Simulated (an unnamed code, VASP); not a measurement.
## Two plane-wave programs on CuO

The input INCAR:

```
SYSTEM = CuO
ALGO = Normal ; EDIFF = 1E-7
ENCUT = 520 ; GGA = PE
ISIF = 2 ; ISMEAR = -1
LASPH = .TRUE. ; LCHARG = .FALSE.
LREAL = .FALSE. ; LWAVE = .FALSE.
NBANDS = 25 ; NELM = 60
PREC = Accurate ; SIGMA = 0.05
```

KPOINTS

```
k-points
0
G
  10 10 5
  0 0 0
```

POSCAR

```
CuO
1.0
    2.3289136198     -1.7019003246      0.0000000000
    2.3289136198      1.7019003246      0.0000000000
   -0.8547786486      0.0000000000      5.0254794206
Cu O
2 2
Direct
    0.4968000000      0.0032000000      0.5000000000
    0.0032000000      0.4968000000      0.0000000000
    0.4056000000      0.5714000000      0.7537000000
    0.5714000000      0.4056000000      0.2537000000
```

The input input.yaml:

```yaml
crystal:
  lattice:
    - [2.3289136198, -1.7019003246, 0.0]
    - [2.3289136198, 1.7019003246, 0.0]
    - [-0.8547786486, 0.0, 5.0254794206]
  atoms:
    - { symbol: Cu, position: [0.4968, 0.0032, 0.5] }
    - { symbol: Cu, position: [0.0032, 0.4968, 0.0] }
    - { symbol: O, position: [0.4056, 0.5714, 0.7537] }
    - { symbol: O, position: [0.5714, 0.4056, 0.2537] }
hamiltonian:
  xc: pbe
  pseudopotentials: { kind: paw, paw: { folder: soft_1 } }
kpoints:
  mp_grid: { grid: [10, 10, 5] }
scf:
  occupations: { method: fermi_dirac, width: 0.05 }
output:
  forces: true
  stress: true
  eigenvalues: true
```

Alike in both runs: task single point; functional PBE; k mesh 10 × 10 × 5; occupations fermi-dirac, width 0.05 eV; no spin polarisation.

```csv
,VASP,unnamed code
version,VASP 6.6.1,unnamed code
potentials or method,"VASP PAW PBE potentials, release 64 (Cu, O)",unnamed-code PAW soft_1
plane-wave cutoff (eV),520,420
valence electrons in the cell,34,50
```

|  | VASP | unnamed code | unnamed code less VASP |
| --- | --- | --- | --- |
| gap on the k mesh at the Fermi level (eV) | none | none | - |
| pressure (GPa) | 10.4 | 9.8 | -0.60 |
| traceless stress, the component that is largest in VASP (GPa) | -2.41 | -2.32 | +0.086 |
| rms of the force components (eV/Å) | 0.472 | 0.460 | -0.0119 |

Atom by atom the forces differ by 0.022 eV/Å (rms over components). A gap of «none» marks a metal or a gap that the smearing closes. The functional is the same, so the differences come from potentials, cutoffs and numerics. VASP's potentials hold 34 valence electrons a cell and the unnamed code's 50, so a difference there can come from the potentials and not from the codes.

Time and hardware:

|  | VASP | unnamed code |
| --- | --- | --- |
| wall time | not given | 11 s |
| run on | 1 core | 1 thread |
| processor | Intel Xeon Platinum 8259CL (Skylake/Cascade Lake) | Intel Xeon at 2.3 GHz |
| launch command | `mpirun -np 1 vasp_std > vasp.out` | `dft run input.yaml --threads 1 --pin off --max-ram 3584MiB --backend cpu --events-out ev --progress --plain --runs-dir out` |

Each run was timed once on a host shared with other jobs, which can slow it. A time includes anything else that the run computed. The unnamed code was a development build.
